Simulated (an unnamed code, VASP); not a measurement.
# Two plane-wave programs on MnO2

```
CELL_PARAMETERS angstrom
1.45645 0.84088 4.67384
-1.45645 0.84088 4.67384
0.00000 -1.68176 4.67384
ATOMIC_POSITIONS crystal
Mn 0.00000 0.00000 0.00000
O 0.73564 0.73564 0.73564
O 0.26436 0.26436 0.26436
```

Alike in both runs: task single point; functional PBE; k mesh 11 × 11 × 11; occupations fermi-dirac, width 0.05 eV; collinear spin.

```csv
,VASP,unnamed code
version,VASP 6.6.1,unnamed code
potentials or method,"VASP PAW PBE potentials, release 64 (Mn_sv, O)",unnamed-code PAW
plane-wave cutoff (eV),700,420
valence electrons in the cell,27,27
```

|  | VASP | unnamed code | unnamed code less VASP |
| --- | --- | --- | --- |
| gap on the k mesh at the Fermi level (eV) | 1.06 | 1.07 | +0.008 |
| least direct gap on the mesh (eV) | 1.15 | 1.16 | +0.011 |
| pressure (GPa) | -6.2 | -5.8 | +0.39 |
| traceless stress, the component that is largest in VASP (GPa) | 2.34 | 2.44 | +0.105 |
| rms of the force components (eV/Å) | 0.269 | 0.260 | -0.0091 |
| net moment per atom (μB) | 1.00 | 1.00 | 0.000 |
| size of the moment on the site where the two differ most (μB) | 2.77 | 2.56 | -0.213 |

Site moments also hang on the region over which each program counts them. Atom by atom the forces differ by 0.009 eV/Å (rms over components). With one functional, cell and mesh, what is left measures potentials, basis and numerics.

Noted on the unnamed code's run: odd divisions of the mesh miss points on the zone boundary, where band edges often lie, so the gap on the mesh can be too wide.

How long it took:

- unnamed code: 3.2 s of wall time on 2 threads of an AMD EPYC 9B45 (Zen 5), started by `dft run input.yaml --threads 2 --pin off --max-ram 5120MiB --backend cpu --events-out ev --progress --plain --runs-dir out`.

Each time is that of a single run on a shared host, so it is rough. A time includes anything else that the run computed. The unnamed code was a development build. These times show the scale of the cost.
